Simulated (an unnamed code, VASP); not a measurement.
LiB2H4: VASP beside the unnamed code

File INCAR:

```
SYSTEM = LiB2H4
  ALGO = Normal
  EDIFF = 1E-6
  EDIFFG = -0.04
  ENCUT = 600
  GGA = PE
  IBRION = 2
  ISIF = 3
  ISMEAR = 0
  LASPH = .True.
  LCHARG = .False.
  LREAL = .False.
  LWAVE = .False.
  NELM = 100
  NSW = 90
  PREC = Accurate
  SIGMA = 0.1
```

KPOINTS

```
k-points
0
Gamma
  6 6 6
  0 0 0
```

POSCAR

```
LiB2H4
1.0
   -2.0857039800      2.0857039800      5.8992617100
    2.0857039800     -2.0857039800      5.8992617100
    2.0857039800      2.0857039800     -5.8992617100
Li B H
1 2 4
Direct
    0.0000000000      0.0000000000      0.0000000000
    0.2500000000      0.2500000000      0.0000000000
    0.7500000000      0.7500000000      0.0000000000
    0.6250000000      0.1250000000      0.5000000000
    0.8750000000      0.3750000000      0.5000000000
    0.1250000000      0.6250000000      0.5000000000
    0.3750000000      0.8750000000      0.5000000000
```

Input for the unnamed code:

```yaml
crystal:
  lattice:
    - [-2.08570398, 2.08570398, 5.89926171]
    - [2.08570398, -2.08570398, 5.89926171]
    - [2.08570398, 2.08570398, -5.89926171]
  atoms:
    - { symbol: Li, position: [0.0, 0.0, 0.0] }
    - { symbol: B, position: [0.25, 0.25, 0.0] }
    - { symbol: B, position: [0.75, 0.75, 0.0] }
    - { symbol: H, position: [0.625, 0.125, 0.5] }
    - { symbol: H, position: [0.875, 0.375, 0.5] }
    - { symbol: H, position: [0.125, 0.625, 0.5] }
    - { symbol: H, position: [0.375, 0.875, 0.5] }
basis:
  ecutwfc: 420
kpoints:
  mp_grid: { grid: [6, 6, 6] }
hamiltonian:
  xc: pbe
scf:
  occupations: { method: gaussian, width: 0.1 }
  lower_state_search: "off"
output:
  forces: true
  stress: true
  eigenvalues: true
relax:
  adjacent_minimum: "off"
  f_tol: 0.04
  max_steps: 70
  cell: { stress_tol: 0.4 }
```

Change from the starting cell: ordered mixture with vacancies on the cation sites of caesium chloride (I4/mmm, No. 139).

Alike in both runs: task relaxation of cell and atoms; functional PBE; k mesh 6 × 6 × 6; occupations gaussian, width 0.1 eV; no spin polarisation.

|  | VASP | unnamed code |
| --- | --- | --- |
| version | VASP 6.6.1 | unnamed code |
| potentials or method | VASP PAW PBE potentials, release 64 (Li_sv, B, H), cutoff 600 eV | scalar-relativistic, plane waves, PAW |
| valence electrons in the cell | 13 | 13 |

```tsv
	VASP	unnamed code	unnamed code less VASP
gap on the k mesh at the Fermi level, each at its own relaxed structure (eV)	none	none	-
relaxed volume (Å³/atom)	6.18	7.00	+0.821
relaxed cell length with the largest relative difference (Å)	5.636	6.252	+0.6163
```

A gap of «none» marks a metal or a gap that the smearing closes. One of these differences is far larger than is usual between the two programs; its cause wasn't traced.

Noted on VASP's run: the cutoff is short for stress, so the pressure is rough; the volume moved by over 15 %.

Run times:

|  | VASP | unnamed code |
| --- | --- | --- |
| wall time | not given | 67 s |
| run on | 1 core | 1 thread |
| processor | Intel Xeon Platinum 8488C (Sapphire Rapids) | Arm Neoverse V1 |
| launch command | `mpirun -np 1 vasp_std > vasp.out` | `dft run input.yaml --threads 1 --pin off --max-ram 2048MiB --backend cpu --events-out ev --progress --plain --runs-dir out` |

Each time is that of a single run on a host shared with other jobs, which can slow it. The unnamed code's time covers its whole relaxation, of 24 steps. The unnamed code was a development build.
